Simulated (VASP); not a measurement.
# B2P5 (F-43m) in VASP: single point with PBE

Aim: the single point of B2P5 with PBE.

Everything below comes from runs of VASP 6.6.1. Logs are shortened: lines on timing, memory, paths and dates and some standing lists are left out, and cuts for length are marked.

## Step 1: The cell of the first run

Symmetry: F-43m, No. 216, cubic system. The conventional cell has a = 9.412 Å, b = 9.412 Å, c = 9.412 Å, α = 90.00°, β = 90.00°, γ = 90.00°. Within 5.1 Å of B (site symmetry -43m) lie 18 P at 3.88 to 4.71 Å and 4 B at 4.08 Å. Within 2.5 Å of B (site symmetry -43m) lie 4 P at 1.91 Å. P (site symmetry 3m) has 1 B at 1.91 Å and 1 P at 2.16 Å within 2.5 Å. P (site symmetry -43m) has 4 P at 2.16 Å within 2.9 Å.

The cell was generated, and may not be a known phase.

## Step 2: Single point, PBE

Input file INCAR:

```
ALGO = Normal ; EDIFF = 1E-6
ENCUT = 500 ; GGA = PE
GGA_COMPAT = F ; ISIF = 2
ISMEAR = 0 ; LASPH = T
LCHARG = F ; LREAL = F
LWAVE = F ; NBANDS = 24
NELM = 120 ; PREC = Accurate
SIGMA = 0.2
```

Input file KPOINTS:

```
k-points
0
Gamma
  4 4 4
```

Input file POSCAR:

```
B2P5
1.0
    0.0000000000      4.7060356927      4.7060356927
    4.7060356927      0.0000000000      4.7060356927
    4.7060356927      4.7060356927      0.0000000000
B P
2 5
Direct
    0.7500000000      0.7500000000      0.7500000000
    0.0000000000      0.0000000000      0.0000000000
    0.1173728858      0.1173728858      0.1173728858
    0.1173728858      0.1173728858      0.6478813426
    0.1173728858      0.6478813426      0.1173728858
    0.6478813426      0.1173728858      0.1173728858
    0.2500000000      0.2500000000      0.2500000000
```

Potentials or basis: VASP PAW PBE potentials, release 64 (B, P).

Run with:

```bash
cat potpaw_PBE.64/B/POTCAR potpaw_PBE.64/P/POTCAR > POTCAR
mpirun -np 1 vasp_std > vasp.out
```

OUTCAR:

```text
EDIFF = 1E-6
   ENCUT = 500
   GGA = PE
   ISIF = 2
   ISMEAR = 0
   LASPH = T
   LREAL = F
   NELM = 120
   PREC = Accurate

 ion  position               nearest neighbor table
   1  0.750  0.750  0.750-
   2  0.000  0.000  0.000-   4 1.91   5 1.91   6 1.91   3 1.91
   3  0.117  0.117  0.117-   2 1.91   7 2.16
   4  0.117  0.117  0.648-   2 1.91   7 2.16
   5  0.117  0.648  0.117-   2 1.91   7 2.16
   6  0.648  0.117  0.117-   2 1.91   7 2.16
   7  0.250  0.250  0.250-   3 2.16   4 2.16   5 2.16   6 2.16

  LATTYP: Found a face centered cubic cell.
 ALAT       =     9.4120713854

  Lattice vectors:

 A1 = (   0.0000000000,   4.7060356927,   4.7060356927)
 A2 = (   4.7060356927,   0.0000000000,   4.7060356927)
 A3 = (   4.7060356927,   4.7060356927,   0.0000000000)

Analysis of symmetry for initial positions (statically):
=====================================================================
 Subroutine PRICEL returns:
 Original cell was already a primitive cell.

 Routine SETGRP: Setting up the symmetry group for a
 face centered cubic supercell.

 Subroutine GETGRP returns: Found 24 space group operations
 (whereof 24 operations were pure point group operations)
 out of a pool of 48 trial point group operations.

The static configuration has the point symmetry T_d .

Analysis of symmetry for dynamics (positions and initial velocities):
=====================================================================
 Subroutine PRICEL returns:
 Original cell was already a primitive cell.

 Routine SETGRP: Setting up the symmetry group for a
 face centered cubic supercell.

 Subroutine GETGRP returns: Found 24 space group operations
 (whereof 24 operations were pure point group operations)
 out of a pool of 48 trial point group operations.

The dynamic configuration has the point symmetry T_d .

 Subroutine INISYM returns: Found 24 space group operations
 (whereof 24 operations are pure point group operations),
 and found     1 'primitive' translations

----------------------------------------------------------------------------------------

                                     Primitive cell

  volume of cell :     208.4470

  direct lattice vectors                    reciprocal lattice vectors
     0.000000000  4.706035693  4.706035693    -0.106246538  0.106246538  0.106246538
     4.706035693  0.000000000  4.706035693     0.106246538 -0.106246538  0.106246538
     4.706035693  4.706035693  0.000000000     0.106246538  0.106246538 -0.106246538

  length of vectors
     6.655339502  6.655339502  6.655339502     0.184024402  0.184024402  0.184024402

  position of ions in fractional coordinates (direct lattice)
     0.750000000  0.750000000  0.750000000
     0.000000000  0.000000000  0.000000000
     0.117372886  0.117372886  0.117372886
     0.117372886  0.117372886  0.647881343
     0.117372886  0.647881343  0.117372886
     0.647881343  0.117372886  0.117372886
     0.250000000  0.250000000  0.250000000

  ion indices of the primitive-cell ions
   primitive index   ion index
                 1           1
                 2           2
                 3           3
                 4           4
                 5           5
                 6           6
                 7           7

----------------------------------------------------------------------------------------

 KPOINTS: k-points

Automatic generation of k-mesh.
 Grid dimensions read from file:
 generate k-points for:    4    4    4

 Generating k-lattice:

  Cartesian coordinates                     Fractional coordinates (reciprocal lattice)
    -0.026561634  0.026561634  0.026561634     0.250000000  0.000000000  0.000000000
     0.026561634 -0.026561634  0.026561634     0.000000000  0.250000000  0.000000000
     0.026561634  0.026561634 -0.026561634     0.000000000  0.000000000  0.250000000

  Length of vectors
     0.046006100  0.046006100  0.046006100

  Shift w.r.t. Gamma in fractional coordinates (k-lattice)
     0.000000000  0.000000000  0.000000000

 Subroutine IBZKPT returns following result:
 ===========================================

 Found      8 irreducible k-points:

 Following reciprocal coordinates:
            Coordinates               Weight
  0.000000  0.000000  0.000000      1.000000
  0.250000  0.000000  0.000000      8.000000
  0.500000  0.000000  0.000000      4.000000
  0.250000  0.250000  0.000000      6.000000
  0.500000  0.250000  0.000000     24.000000
 -0.250000  0.250000  0.000000     12.000000
  0.500000  0.500000  0.000000      3.000000
 -0.250000  0.500000  0.250000      6.000000
   k-points           NKPTS =      8   k-points in BZ     NKDIM =      8   number of bands    NBANDS=     24
   number of dos      NEDOS =    301   number of ions     NIONS =      7
   total plane-waves  NPLWV = 125000
   dimension x,y,z NGX =    50 NGY =   50 NGZ =   50
   dimension x,y,z NGXF=   100 NGYF=  100 NGZF=  100
   ions per type =               2   5
   NGX,Y,Z   is equivalent  to a cutoff of  12.49, 12.49, 12.49 a.u.
   NGXF,Y,Z  is equivalent  to a cutoff of  24.98, 24.98, 24.98 a.u.
 SYSTEM =  unknown system
   PREC   = accura    normal or accurate (medium, high low for compatibility)
   ISTART =      0    job   : 0-new  1-cont  2-samecut
   ICHARG =      2    charge: 1-file 2-atom 10-const
   ISPIN  =      1    spin polarized calculation?
   LNONCOLLINEAR =      F non collinear calculations
   LSORBIT =      F    spin-orbit coupling
   LASPH  =      T    aspherical Exc in radial PAW
   ENCUT  =  500.0 eV  36.75 Ry    6.06 a.u.  12.13 12.13 12.13*2*pi/ulx,y,z
   NELM   =    120;   NELMIN=  2; NELMDL= -5     # of ELM steps
   EDIFF  = 0.1E-05   stopping-criterion for ELM
   LREAL  =      F    real-space projection
   EDIFFG = 0.1E-04   stopping-criterion for IOM
   NSW    =      0    number of steps for IOM
   IBRION =     -1    ionic relax: 0-MD 1-quasi-New 2-CG
   NFREE  =      0    steps in history (QN), initial steepest desc. (CG)
   ISIF   =      2    stress and relaxation
   ISYM   =      2    0-nonsym 1-usesym 2-fastsym
   POTIM  = 0.5000    time-step for ionic-motion
   TEBEG  =    0.0;   TEEND  =   0.0 temperature during run
   PSTRESS=    0.0 pullay stress
   NELECT =      31.0000    total number of electrons
   NUPDOWN=      -1.0000    fix difference up-down
   EMIN   =  10.00;   EMAX   =-10.00  energy-range for DOS
   EFERMI =   0.00;   METHOD = LEGACY
   ISMEAR =     0;   SIGMA  =   0.20  broadening in eV -4-tet -1-fermi 0-gaus
   EFERMI_NEDOS =   21; number of points for ismear=-14 and -15
   IALGO  =     38    algorithm
   IMIX   =      4    mixing-type and parameters
     AMIX     =   0.40;   BMIX     =  1.00
     AMIX_MAG =   1.60;   BMIX_MAG =  1.00
  volume/ion in A,a.u.               =      29.78       200.95
  Fermi-wavevector in a.u.,A,eV,Ry     =   0.867355  1.639063 10.235725  0.752305
  Thomas-Fermi vector in A             =   1.985877
   LORBIT       =      0    0 simple, 1 ext, 2 COOP (PROOUT), +10 PAW based schemes
   GGA     = PE    functional components
   LHFCALC =     F    Hartree Fock is set to
   AEXX    =    0.0000 exact exchange contribution
   IVDW    =     0    specifies the selected vdW correction
   LEPSILON=     F    determine dielectric tensor
   LRPA    =     F    only Hartree local field effects (RPA)
 non-spin polarized calculation
 Gauss-broadening in eV      SIGMA  =   0.20
  energy-cutoff  :      500.00
  volume of cell :      208.45
 maximum number of plane-waves:      5346
 NGX is ok and might be reduce to    50

 number of electron      31.0000001 magnetization

 Free energy of the ion-electron system (eV)
  ---------------------------------------------------
  ext. energy  EPLUGINS =         0.00000000
  ---------------------------------------------------
  free energy    TOTEN  =       -27.76178454 eV

  energy without entropy =      -27.63679066  energy(sigma->0) =      -27.69928760

 E-fermi :   0.8965     XC(G=0):  -7.1478

 val. band max:        0.8565034535   @ k =  -0.2500   0.2500   0.0000
 cond. band min:       0.9067415797   @ k =   0.5000   0.2500   0.0000
 fundamental gap:      0.0502381262
 Fermi energy:         0.8965039765

 k-point     1 :       0.0000    0.0000    0.0000
  band No.  band energies     occupation
      1     -13.2282      2.00000
      2     -10.3694      2.00000
      3      -9.2599      2.00000
      4      -9.2599      2.00000
      5      -9.2599      2.00000
      6      -4.8130      2.00000
[... 16 lines left out ...]
     23       2.5426      0.00000
     24       2.5426      0.00000

 k-point     2 :       0.2500    0.0000    0.0000
  band No.  band energies     occupation
      1     -13.1183      2.00000
      2     -10.9943      2.00000
      3      -9.2768      2.00000
      4      -9.2768      2.00000
      5      -8.4748      2.00000
      6      -5.1829      2.00000
[... 16 lines left out ...]
     23       3.2106      0.00000
     24       3.2106      0.00000

 k-point     3 :       0.5000    0.0000    0.0000
  band No.  band energies     occupation
      1     -12.9764      2.00000
      2     -11.4271      2.00000
      3      -9.2934      2.00000
      4      -9.2934      2.00000
      5      -7.8279      2.00000
      6      -5.4566      2.00000
[... 16 lines left out ...]
     23       3.4806      0.00000
     24       3.6335      0.00000

 k-point     4 :       0.2500    0.2500    0.0000
  band No.  band energies     occupation
      1     -13.0760      2.00000
      2     -11.1419      2.00000
      3      -9.2958      2.00000
      4      -9.2958      2.00000
      5      -8.2165      2.00000
      6      -5.4322      2.00000
[... 16 lines left out ...]
     23       3.8417      0.00000
     24       3.8417      0.00000

 k-point     5 :       0.5000    0.2500    0.0000
  band No.  band energies     occupation
      1     -12.9183      2.00000
      2     -11.5574      2.00000
      3      -9.3268      2.00000
      4      -9.3121      2.00000
      5      -7.4495      2.00000
      6      -5.9123      2.00000
[... 16 lines left out ...]
     23       4.2044      0.00000
     24       4.2447      0.00000

 k-point     6 :      -0.2500    0.2500    0.0000
  band No.  band energies     occupation
      1     -12.9772      2.00000
      2     -11.4221      2.00000
      3      -9.3239      2.00000
      4      -9.2935      2.00000
      5      -7.7527      2.00000
      6      -5.6467      2.00000
[... 16 lines left out ...]
     23       3.8373      0.00000
     24       3.8695      0.00000

 k-point     7 :       0.5000    0.5000    0.0000
  band No.  band energies     occupation
      1     -12.8497      2.00000
      2     -11.6960      2.00000
      3      -9.3305      2.00000
      4      -9.3305      2.00000
      5      -6.9449      2.00000
      6      -6.4154      2.00000
[... 16 lines left out ...]
     23       4.7525      0.00000
     24       4.7525      0.00000

 k-point     8 :      -0.2500    0.5000    0.2500
  band No.  band energies     occupation
      1     -12.8496      2.00000
      2     -11.6958      2.00000
      3      -9.3351      2.00000
      4      -9.3319      2.00000
      5      -6.9174      2.00000
      6      -6.4059      2.00000
[... 16 lines left out ...]
     23       4.4150      0.00000
     24       4.4641      0.00000

------------------------ aborting loop because EDIFF is reached ----------------------------------------

  FORCE on cell =-STRESS in cart. coord.  units (eV):
  Direction    XX          YY          ZZ          XY          YZ          ZX
  --------------------------------------------------------------------------------------
  -------------------------------------------------------------------------------------
  Total       -0.1361709     -0.1361709     -0.1361709     -0.0000000      0.0000000     -0.0000000
  in kB       -1.0466444     -1.0466444     -1.0466444     -0.0000000      0.0000000     -0.0000000
  external PRESSURE =      -1.0466444 kB  Pullay stress =       0.0000000 kB

 VOLUME and BASIS-vectors are now :
 -----------------------------------------------------------------------------
  energy-cutoff  :      500.00
  volume of cell :      208.45
      direct lattice vectors                 reciprocal lattice vectors
     0.000000000  4.706035693  4.706035693    -0.106246538  0.106246538  0.106246538
     4.706035693  0.000000000  4.706035693     0.106246538 -0.106246538  0.106246538
     4.706035693  4.706035693  0.000000000     0.106246538  0.106246538 -0.106246538

 POSITION                                       TOTAL-FORCE (eV/Angst)
 -----------------------------------------------------------------------------------
      7.05905      7.05905      7.05905        -0.000000     -0.000000     -0.000000
      0.00000      0.00000      0.00000        -0.000000     -0.000000     -0.000000
      1.10472      1.10472      1.10472         0.004252      0.004252      0.004252
      3.60131      3.60131      1.10472        -0.004252     -0.004252      0.004252
      3.60131      1.10472      3.60131        -0.004252      0.004252     -0.004252
      1.10472      3.60131      3.60131         0.004252     -0.004252     -0.004252
      2.35302      2.35302      2.35302        -0.000000     -0.000000     -0.000000
 -----------------------------------------------------------------------------------
    total drift:                               -0.000000     -0.000000     -0.000000

  FREE ENERGIE OF THE ION-ELECTRON SYSTEM (eV)
  ---------------------------------------------------
  free  energy   TOTEN  =       -27.7617845447 eV

  energy  without entropy=      -27.6367906567  energy(sigma->0) =      -27.69928760
```

It took 94 s on 1 thread of Intel Xeon 8481C, shared host; peak memory 0.35 GiB.

Results:

```
Free energy            : -27.7618 eV
Pressure               : -0.1 GPa
Largest force          : 0.007 eV/Å
Band gap on the k mesh : zero (an odd number of electrons rules out a gap without spin polarisation)
```

Forces on the atoms (eV/Å):
```
B    0.000  0.000  0.000
B    0.000  0.000  0.000
P    0.004  0.004  0.004
P   -0.004 -0.004  0.004
P   -0.004  0.004 -0.004
P    0.004 -0.004 -0.004
P    0.000  0.000  0.000
```

Caveat: an odd number of electrons without spin polarisation forces a metal; a magnetic or distorted state may lie lower.

The gap in the log of VASP goes by the Fermi energy; the results here count the filled bands.